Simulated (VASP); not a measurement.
# Sb in VASP: single point with LDA

Aim: the single point of Sb with LDA.

All numbers are computed with VASP 6.6.1; they aren't measurements. Logs are shortened: lines on timing, memory, paths and dates and some standing lists are left out, and cuts for length are marked.

## (1) The cell of the first run

The cell holds a sheet with vacuum, 2 atoms: a = 4.006 Å, b = 4.006 Å, c = 27.100 Å, α = 90.00°, β = 90.00°, γ = 120.00°.

## (2) Single point, LDA

INCAR

```
PREC = Accurate
ENCUT = 400
EDIFF = 1E-6
ISMEAR = 0
SIGMA = 0.03
LREAL = False
LASPH = True
NELM = 120
ALGO = Normal
ISIF = 2
LWAVE = False
LCHARG = False
LDIPOL = True
IDIPOL = 3
DIPOL = 0.5 0.5 0.289
GGA = CA
NBANDS = 12
GGA_COMPAT = False
NELMDL = -8
```

KPOINTS

```
Automatic mesh
0
Gamma
  12 12 1
```

POSCAR

```
Sb
1.0
    4.0057223622      0.0000000000      0.0000000000
   -2.0028611811      3.4690573262      0.0000000000
    0.0000000000      0.0000000000     27.1000000030
Sb
2
Direct
    0.3333333333      0.6666666667      0.2587665592
    0.6666666667      0.3333333333      0.3187242156
```

Potentials or basis: VASP PAW LDA potentials, release 64 (Sb).

On the command line:

```
$ cat potpaw_LDA.64/Sb/POTCAR > POTCAR
$ mpirun -np 1 vasp_std > vasp.out
```

OUTCAR:

```text
PREC = Accurate
   ENCUT = 400
   EDIFF = 1E-6
   ISMEAR = 0
   LREAL = False
   LASPH = True
   NELM = 120
   ISIF = 2
   GGA = CA
   NELMDL = -8

 ion  position               nearest neighbor table
   1  0.333  0.667  0.259-   2 2.83   2 2.83   2 2.83
   2  0.667  0.333  0.319-   1 2.83   1 2.83   1 2.83

  LATTYP: Found a hexagonal cell.
 ALAT       =     4.0057223622
 C/A-ratio  =     6.7653215956

  Lattice vectors:

 A1 = (   4.0057223622,   0.0000000000,   0.0000000000)
 A2 = (  -2.0028611811,   3.4690573262,   0.0000000000)
 A3 = (   0.0000000000,   0.0000000000,  27.1000000030)

Analysis of symmetry for initial positions (statically):
=====================================================================
 Subroutine PRICEL returns:
 Original cell was already a primitive cell.

 Routine SETGRP: Setting up the symmetry group for a
 hexagonal supercell.

 Subroutine GETGRP returns: Found 12 space group operations
 (whereof  6 operations were pure point group operations)
 out of a pool of 24 trial point group operations.

The static configuration has the point symmetry C_3v.
 The point group associated with its full space group is D_3d.

Analysis of symmetry for dynamics (positions and initial velocities):
=====================================================================
 Subroutine PRICEL returns:
 Original cell was already a primitive cell.

 Routine SETGRP: Setting up the symmetry group for a
 hexagonal supercell.

 Subroutine GETGRP returns: Found 12 space group operations
 (whereof  6 operations were pure point group operations)
 out of a pool of 24 trial point group operations.

The dynamic configuration has the point symmetry C_3v.
 The point group associated with its full space group is D_3d.

 Subroutine INISYM returns: Found 12 space group operations
 (whereof  6 operations are pure point group operations),
 and found     1 'primitive' translations

----------------------------------------------------------------------------------------

                                     Primitive cell

  volume of cell :     376.5838

  direct lattice vectors                    reciprocal lattice vectors
     4.005722362  0.000000000  0.000000000     0.249642863  0.144131374  0.000000000
    -2.002861181  3.469057326  0.000000000     0.000000000  0.288262749  0.000000000
     0.000000000  0.000000000 27.100000003     0.000000000  0.000000000  0.036900369

  length of vectors
     4.005722362  4.005722362 27.100000003     0.288262749  0.288262749  0.036900369

  position of ions in fractional coordinates (direct lattice)
     0.333333333  0.666666667  0.258766559
     0.666666667  0.333333333  0.318724216

  ion indices of the primitive-cell ions
   primitive index   ion index
                 1           1
                 2           2
[... 89 lines left out ...]
  Thomas-Fermi vector in A             =   1.490211
   LORBIT       =      0    0 simple, 1 ext, 2 COOP (PROOUT), +10 PAW based schemes
   GGA     = CA    functional components
   LHFCALC =     F    Hartree Fock is set to
   AEXX    =    0.0000 exact exchange contribution
   IVDW    =     0    specifies the selected vdW correction
   LEPSILON=     F    determine dielectric tensor
   LRPA    =     F    only Hartree local field effects (RPA)
 non-spin polarized calculation
 Gauss-broadening in eV      SIGMA  =   0.03
  energy-cutoff  :      400.00
  volume of cell :      376.58
 maximum number of plane-waves:      6941
 NGX is ok and might be reduce to    28

 number of electron      10.0000000 magnetization

 dipolmoment           0.000000      0.000000      0.000001 electrons x Angstroem

 number of electron       9.9999999 magnetization

 dipolmoment           0.000000      0.000000     -0.000000 electrons x Angstroem

 Free energy of the ion-electron system (eV)
  ---------------------------------------------------
  ext. energy  EPLUGINS =         0.00000000
  ---------------------------------------------------
  free energy    TOTEN  =        -9.12939377 eV

  energy without entropy =       -9.12939377  energy(sigma->0) =       -9.12939377

 E-fermi :  -2.9859     XC(G=0):  -2.0838

 val. band max:       -3.1292353663   @ k =   0.0000   0.0000   0.0000
 cond. band min:      -2.0187152057   @ k =   0.3333   0.0000   0.0000
 fundamental gap:      1.1105201606
 Fermi energy:        -2.9859488042

 k-point     1 :       0.0000    0.0000    0.0000
  band No.  band energies     occupation
      1     -14.9798      2.00000
      2      -9.6315      2.00000
      3      -3.9687      2.00000
      4      -3.1292      2.00000
      5      -3.1292      2.00000
      6      -1.4471      0.00000
      7      -0.2652      0.00000
      8      -0.2652      0.00000
      9       1.1982      0.00000
     10       1.5736      0.00000
     11       2.0071      0.00000
     12       2.2692      0.00000
[... 256 lines left out ...]
 k-point    19 :       0.3333    0.3333    0.0000
  band No.  band energies     occupation
      1     -11.8923      2.00000
      2     -11.8923      2.00000
      3      -7.0534      2.00000
      4      -5.1065      2.00000
      5      -5.1065      2.00000
      6      -1.8728      0.00000
      7       0.4468      0.00000
      8       0.4468      0.00000
      9       3.3614      0.00000
     10       4.2675      0.00000
     11       4.2675      0.00000
     12       4.6675      0.00000

------------------------ aborting loop because EDIFF is reached ----------------------------------------

 vacuum level on the upper side and lower side of the slab       (xc-potential included)        -0.007        -0.007

  FORCE on cell =-STRESS in cart. coord.  units (eV):
  Direction    XX          YY          ZZ          XY          YZ          ZX
  --------------------------------------------------------------------------------------
  -------------------------------------------------------------------------------------
  Total        0.1246856      0.1246856      0.2545155      0.0000000     -0.0000000      0.0000000
  in kB        0.5304753      0.5304753      1.0828372      0.0000000     -0.0000000      0.0000000
  external PRESSURE =       0.7145960 kB  Pullay stress =       0.0000000 kB

 VOLUME and BASIS-vectors are now :
 -----------------------------------------------------------------------------
  energy-cutoff  :      400.00
  volume of cell :      376.58
      direct lattice vectors                 reciprocal lattice vectors
     4.005722362  0.000000000  0.000000000     0.249642863  0.144131374  0.000000000
    -2.002861181  3.469057326  0.000000000     0.000000000  0.288262749  0.000000000
     0.000000000  0.000000000 27.100000003     0.000000000  0.000000000  0.036900369

 POSITION                                       TOTAL-FORCE (eV/Angst)
 -----------------------------------------------------------------------------------
     -0.00000      2.31270      7.01257         0.000000      0.000000     -0.160018
      2.00286      1.15635      8.63743        -0.000000     -0.000000      0.160018
 -----------------------------------------------------------------------------------
    total drift:                               -0.000000      0.000000     -0.000003

  FREE ENERGIE OF THE ION-ELECTRON SYSTEM (eV)
  ---------------------------------------------------
  free  energy   TOTEN  =        -9.1293937654 eV

  energy  without entropy=       -9.1293937654  energy(sigma->0) =       -9.12939377

 vacuum level on the upper side and lower side of the slab         1.844         1.844
```

OSZICAR:

```text
N       E                     dE             d eps       ncg     rms          rms(c)
DAV:   1     0.529129037485E+02    0.52913E+02   -0.22126E+03   456   0.412E+02
DAV:   2    -0.410311592815E+01   -0.57016E+02   -0.51216E+02   668   0.826E+01
DAV:   3    -0.911393194423E+01   -0.50108E+01   -0.49873E+01   656   0.311E+01
[... 14 lines left out ...]
DAV:  18    -0.912937590592E+01   -0.18368E-04   -0.93913E-07   628   0.201E-03    0.830E-04
DAV:  19    -0.912938692318E+01   -0.11017E-04   -0.39162E-07   584   0.132E-03    0.311E-04
DAV:  20    -0.912939158769E+01   -0.46645E-05   -0.12043E-07   536   0.700E-04    0.102E-04
DAV:  21    -0.912939330181E+01   -0.17141E-05   -0.40171E-08   508   0.398E-04    0.547E-05
DAV:  22    -0.912939376544E+01   -0.46363E-06   -0.75361E-09   456   0.178E-04
   1 F= -.91293938E+01 E0= -.91293938E+01  d E =-.291044E-13
```

Run time: 82 s. Hardware: 1 thread of Intel Xeon 8481C, shared host; peak memory 0.3 GiB.

What came out:

| Quantity | Value |
| --- | --- |
| Free energy | -9.1294 eV |
| Largest force | 0.160 eV/Å |
| Band gap on the k mesh | 1.11 eV (least direct gap 1.68 eV) |

Forces on the atoms (eV/Å):
```
Sb   0.000  0.000 -0.160
Sb   0.000  0.000  0.160
```

Caveat: spin-orbit coupling is left out, which moves the levels of the heavy elements.
